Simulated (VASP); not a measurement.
# Cl (Cmce) in VASP: single point with PBE+D4

Aim: the single point of Cl with PBE+D4.

Everything below comes from runs of VASP 6.6.1. Logs are shortened: lines on timing, memory, paths and dates and some standing lists are left out, and cuts for length are marked.

**1. The cell of the first run**

Symmetry: Cmce, No. 64, orthorhombic system. Conventional cell: a = 6.290 Å, b = 4.500 Å, c = 8.210 Å, α = 90.00°, β = 90.00°, γ = 90.00°. Within 2.7 Å of Cl (site symmetry m) lie 1 Cl at 2.02 Å.

**2. Single point, PBE+D4**

File INCAR:

```
PREC = Accurate
ENCUT = 500
EDIFF = 1E-6
ISMEAR = 0
SIGMA = 0.01
LREAL = False
LASPH = True
NELM = 120
ALGO = Normal
ISIF = 2
LWAVE = False
LCHARG = False
GGA = PE
IVDW = 13
NBANDS = 22
GGA_COMPAT = False
```

File KPOINTS:

```
regular mesh
0
Gamma
  5 5 3
```

File POSCAR:

```
Cl
1.0
    3.1450000000     -2.2500000000      0.0000000000
    3.1450000000      2.2500000000      0.0000000000
    0.0000000000      0.0000000000      8.2100000000
Cl
4
Direct
    0.8700000000      0.1300000000      0.1000000000
    0.6300000000      0.3700000000      0.6000000000
    0.1300000000      0.8700000000      0.9000000000
    0.3700000000      0.6300000000      0.4000000000
```

Potentials or basis: VASP PAW PBE potentials, release 64 (Cl).

Run with:

```console
cat potpaw_PBE.64/Cl/POTCAR > POTCAR
mpirun -np 1 vasp_std > vasp.out
```

OUTCAR:

```text
PREC = Accurate
   ENCUT = 500
   EDIFF = 1E-6
   ISMEAR = 0
   LREAL = False
   LASPH = True
   NELM = 120
   ISIF = 2
   GGA = PE
   IVDW = 13

 ion  position               nearest neighbor table
   1  0.870  0.130  0.100-   3 2.02
   2  0.630  0.370  0.600-   4 2.02
   3  0.130  0.870  0.900-   1 2.02
   4  0.370  0.630  0.400-   2 2.02

  LATTYP: Found a base centered orthorhombic cell.
 ALAT       =     4.5000000000
 B/A-ratio  =     1.3977777778
 C/A-ratio  =     1.8244444444

  Lattice vectors:

 A1 = (  -3.1450000000,  -2.2500000000,   0.0000000000)
 A2 = (   3.1450000000,  -2.2500000000,   0.0000000000)
 A3 = (   0.0000000000,   0.0000000000,   8.2100000000)

Analysis of symmetry for initial positions (statically):
=====================================================================
 Subroutine PRICEL returns:
 Original cell was already a primitive cell.

 Routine SETGRP: Setting up the symmetry group for a
 base centered orthorhombic supercell.

 Subroutine GETGRP returns: Found  8 space group operations
 (whereof  4 operations were pure point group operations)
 out of a pool of  8 trial point group operations.

The static configuration has the point symmetry C_2h.
 The point group associated with its full space group is D_2h.

Analysis of symmetry for dynamics (positions and initial velocities):
=====================================================================
 Subroutine PRICEL returns:
 Original cell was already a primitive cell.

 Routine SETGRP: Setting up the symmetry group for a
 base centered orthorhombic supercell.

 Subroutine GETGRP returns: Found  8 space group operations
 (whereof  4 operations were pure point group operations)
 out of a pool of  8 trial point group operations.

The dynamic configuration has the point symmetry C_2h.
 The point group associated with its full space group is D_2h.

 Subroutine INISYM returns: Found  8 space group operations
 (whereof  4 operations are pure point group operations),
 and found     1 'primitive' translations

----------------------------------------------------------------------------------------

                                     Primitive cell

  volume of cell :     116.1920

  direct lattice vectors                    reciprocal lattice vectors
     3.145000000 -2.250000000  0.000000000     0.158982512 -0.222222222  0.000000000
     3.145000000  2.250000000  0.000000000     0.158982512  0.222222222  0.000000000
     0.000000000  0.000000000  8.210000000     0.000000000  0.000000000  0.121802680

  length of vectors
     3.866978795  3.866978795  8.210000000     0.273236445  0.273236445  0.121802680

  position of ions in fractional coordinates (direct lattice)
     0.870000000  0.130000000  0.100000000
     0.630000000  0.370000000  0.600000000
     0.130000000  0.870000000  0.900000000
     0.370000000  0.630000000  0.400000000

  ion indices of the primitive-cell ions
   primitive index   ion index
                 1           1
                 2           2
                 3           3
                 4           4

----------------------------------------------------------------------------------------

 KPOINTS: regular mesh

Automatic generation of k-mesh.
 Grid dimensions read from file:
 generate k-points for:    5    5    3

 Generating k-lattice:

  Cartesian coordinates                     Fractional coordinates (reciprocal lattice)
     0.031796502 -0.044444444  0.000000000     0.200000000  0.000000000  0.000000000
     0.031796502  0.044444444  0.000000000     0.000000000  0.200000000  0.000000000
     0.000000000  0.000000000  0.040600893     0.000000000  0.000000000  0.333333333

  Length of vectors
     0.054647289  0.054647289  0.040600893

  Shift w.r.t. Gamma in fractional coordinates (k-lattice)
     0.000000000  0.000000000  0.000000000

 Subroutine IBZKPT returns following result:
 ===========================================

 Found     18 irreducible k-points:

 Following reciprocal coordinates:
            Coordinates               Weight
  0.000000  0.000000  0.000000      1.000000
  0.200000  0.000000  0.000000      4.000000
  0.400000 -0.000000  0.000000      4.000000
  0.200000  0.200000  0.000000      2.000000
  0.400000  0.200000  0.000000      4.000000
 -0.400000  0.200000  0.000000      4.000000
[... 10 lines left out ...]
  0.400000  0.400000  0.333333      4.000000
 -0.400000  0.400000  0.333333      4.000000
   k-points           NKPTS =     18   k-points in BZ     NKDIM =     18   number of bands    NBANDS=     22
   number of dos      NEDOS =    301   number of ions     NIONS =      4
   total plane-waves  NPLWV =  47040
   dimension x,y,z NGX =    28 NGY =   28 NGZ =   60
   dimension x,y,z NGXF=    56 NGYF=   56 NGZF=  120
   ions per type =               4
   NGX,Y,Z   is equivalent  to a cutoff of  12.04, 12.04, 12.15 a.u.
   NGXF,Y,Z  is equivalent  to a cutoff of  24.08, 24.08, 24.30 a.u.
 SYSTEM =  unknown system
   PREC   = accura    normal or accurate (medium, high low for compatibility)
   ISTART =      0    job   : 0-new  1-cont  2-samecut
   ICHARG =      2    charge: 1-file 2-atom 10-const
   ISPIN  =      1    spin polarized calculation?
   LNONCOLLINEAR =      F non collinear calculations
   LSORBIT =      F    spin-orbit coupling
   LASPH  =      T    aspherical Exc in radial PAW
   ENCUT  =  500.0 eV  36.75 Ry    6.06 a.u.   7.05  7.05 14.97*2*pi/ulx,y,z
   NELM   =    120;   NELMIN=  2; NELMDL= -5     # of ELM steps
   EDIFF  = 0.1E-05   stopping-criterion for ELM
   LREAL  =      F    real-space projection
   EDIFFG = 0.1E-04   stopping-criterion for IOM
   NSW    =      0    number of steps for IOM
   IBRION =     -1    ionic relax: 0-MD 1-quasi-New 2-CG
   NFREE  =      0    steps in history (QN), initial steepest desc. (CG)
   ISIF   =      2    stress and relaxation
   ISYM   =      2    0-nonsym 1-usesym 2-fastsym
   POTIM  = 0.5000    time-step for ionic-motion
   TEBEG  =    0.0;   TEEND  =   0.0 temperature during run
   PSTRESS=    0.0 pullay stress
   NELECT =      28.0000    total number of electrons
   NUPDOWN=      -1.0000    fix difference up-down
   EMIN   =  10.00;   EMAX   =-10.00  energy-range for DOS
   EFERMI =   0.00;   METHOD = LEGACY
   ISMEAR =     0;   SIGMA  =   0.01  broadening in eV -4-tet -1-fermi 0-gaus
   EFERMI_NEDOS =   21; number of points for ismear=-14 and -15
   IALGO  =     38    algorithm
   IMIX   =      4    mixing-type and parameters
     AMIX     =   0.40;   BMIX     =  1.00
     AMIX_MAG =   1.60;   BMIX_MAG =  1.00
  volume/ion in A,a.u.               =      29.05       196.03
  Fermi-wavevector in a.u.,A,eV,Ry     =   1.018753  1.925163 14.120900  1.037857
  Thomas-Fermi vector in A             =   2.152228
   LORBIT       =      0    0 simple, 1 ext, 2 COOP (PROOUT), +10 PAW based schemes
   GGA     = PE    functional components
   LHFCALC =     F    Hartree Fock is set to
   AEXX    =    0.0000 exact exchange contribution
   IVDW    =    13    specifies the selected vdW correction
   LEPSILON=     F    determine dielectric tensor
   LRPA    =     F    only Hartree local field effects (RPA)
 non-spin polarized calculation
 Gauss-broadening in eV      SIGMA  =   0.01
  energy-cutoff  :      500.00
  volume of cell :      116.19
 maximum number of plane-waves:      2974
   NGX = 15   NGY = 15   NGZ = 29

 number of electron      28.0000010 magnetization

 Free energy of the ion-electron system (eV)
  ---------------------------------------------------
  ext. energy  EPLUGINS =         0.00000000
  ---------------------------------------------------
  free energy    TOTEN  =        -7.31281392 eV

  energy without entropy =       -7.31281392  energy(sigma->0) =       -7.31281392

 E-fermi :  -0.4990     XC(G=0):  -7.7354

 val. band max:       -0.6273768327   @ k =  -0.4000   0.4000   0.0000
 cond. band min:       1.9168296292   @ k =   0.0000   0.0000   0.0000
 fundamental gap:      2.5442064618
 Fermi energy:        -0.4989850538

 k-point     1 :       0.0000    0.0000    0.0000
  band No.  band energies     occupation
      1     -17.2017      2.00000
      2     -16.9988      2.00000
      3     -13.2258      2.00000
      4     -12.6884      2.00000
      5      -5.9057      2.00000
      6      -5.1080      2.00000
[... 14 lines left out ...]
     21       9.6063      0.00000
     22       9.9345      0.00000

 k-point     2 :       0.2000    0.0000    0.0000
  band No.  band energies     occupation
      1     -17.1350      2.00000
      2     -16.9681      2.00000
      3     -13.1811      2.00000
      4     -12.7518      2.00000
      5      -5.8939      2.00000
      6      -5.1949      2.00000
[... 14 lines left out ...]
     21       9.4540      0.00000
     22      10.1592      0.00000

 k-point     3 :       0.4000   -0.0000    0.0000
  band No.  band energies     occupation
      1     -17.0025      2.00000
      2     -16.9370      2.00000
      3     -13.0655      2.00000
      4     -12.9054      2.00000
      5      -5.7872      2.00000
      6      -5.4810      2.00000
[... 14 lines left out ...]
     21      10.0558      0.00000
     22      10.7599      0.00000
[... 326 lines left out ...]
 k-point    17 :       0.4000    0.4000    0.3333
  band No.  band energies     occupation
      1     -16.9590      2.00000
      2     -16.8841      2.00000
      3     -12.9848      2.00000
      4     -12.8046      2.00000
      5      -5.6529      2.00000
      6      -5.4284      2.00000
[... 14 lines left out ...]
     21       9.5348      0.00000
     22      10.5870      0.00000

 k-point    18 :      -0.4000    0.4000    0.3333
  band No.  band energies     occupation
      1     -16.9318      2.00000
      2     -16.8769      2.00000
      3     -12.9815      2.00000
      4     -12.8546      2.00000
      5      -5.6265      2.00000
      6      -5.4618      2.00000
[... 14 lines left out ...]
     21       9.6210      0.00000
     22      10.3649      0.00000

------------------------ aborting loop because EDIFF is reached ----------------------------------------

  DFT-D4 for vdW energy calculation

  Edisp (eV):   -0.64318

  FORCE on cell =-STRESS in cart. coord.  units (eV):
  Direction    XX          YY          ZZ          XY          YZ          ZX
  --------------------------------------------------------------------------------------
  -------------------------------------------------------------------------------------
  Total       0.02890    -0.71734    -1.03403     0.00000     0.00000     0.00000
  in kB       0.39845    -9.89141   -14.25832     0.00000     0.00000     0.00000
  external pressure =       -7.92 kB  Pullay stress =        0.00 kB

 VOLUME and BASIS-vectors are now :
 -----------------------------------------------------------------------------
  energy-cutoff  :      500.00
  volume of cell :      116.19
      direct lattice vectors                 reciprocal lattice vectors
     3.145000000 -2.250000000  0.000000000     0.158982512 -0.222222222  0.000000000
     3.145000000  2.250000000  0.000000000     0.158982512  0.222222222  0.000000000
     0.000000000  0.000000000  8.210000000     0.000000000  0.000000000  0.121802680

 POSITION                                       TOTAL-FORCE (eV/Angst)
 -----------------------------------------------------------------------------------
      3.14500     -1.66500      0.82100         0.000000     -0.145397     -0.059708
      3.14500     -0.58500      4.92600         0.000000      0.145397     -0.059708
      3.14500      1.66500      7.38900         0.000000      0.145397      0.059708
      3.14500      0.58500      3.28400         0.000000     -0.145397      0.059708
 -----------------------------------------------------------------------------------
    total drift:                               -0.000000     -0.000000     -0.000000

  FREE ENERGIE OF THE ION-ELECTRON SYSTEM (eV)
  ---------------------------------------------------
  free  energy   TOTEN  =        -7.9559988597 eV

  energy  without entropy=       -7.9559988597  energy(sigma->0) =       -7.95599886
```

Run time: 52 s. Hardware: 1 thread of Intel Xeon (Emerald Rapids), shared host; peak memory 0.2 GiB.

Results:

```yaml
Free_energy: -7.9560 eV
Pressure: -0.8 GPa
Largest_force: 0.157 eV/Å
Band_gap_on_the_k_mesh: 2.54 eV (least direct gap 2.59 eV)
Dispersion_energy_per_atom: -0.161 eV
```

Forces in eV/Å, atoms in the order of the input:
```
Cl   0.000 -0.145 -0.060
Cl   0.000  0.145 -0.060
Cl   0.000  0.145  0.060
Cl   0.000 -0.145  0.060
```

Stress tensor (GPa, compression positive):
```
 0.04  0.00  0.00
 0.00 -0.99  0.00
 0.00  0.00 -1.43
```

Levels at points of the mesh, in eV from the valence-band top:
```tsv
k point	band 12	band 13	band 14	band 15	band 16	band 17
(0.00, 0.00, 0.00)	-0.39	-0.14	-0.05	2.54	3.11	6.95
```

A k mesh can miss the band edges. As with any semilocal functional, this PBE gap is likely too small.
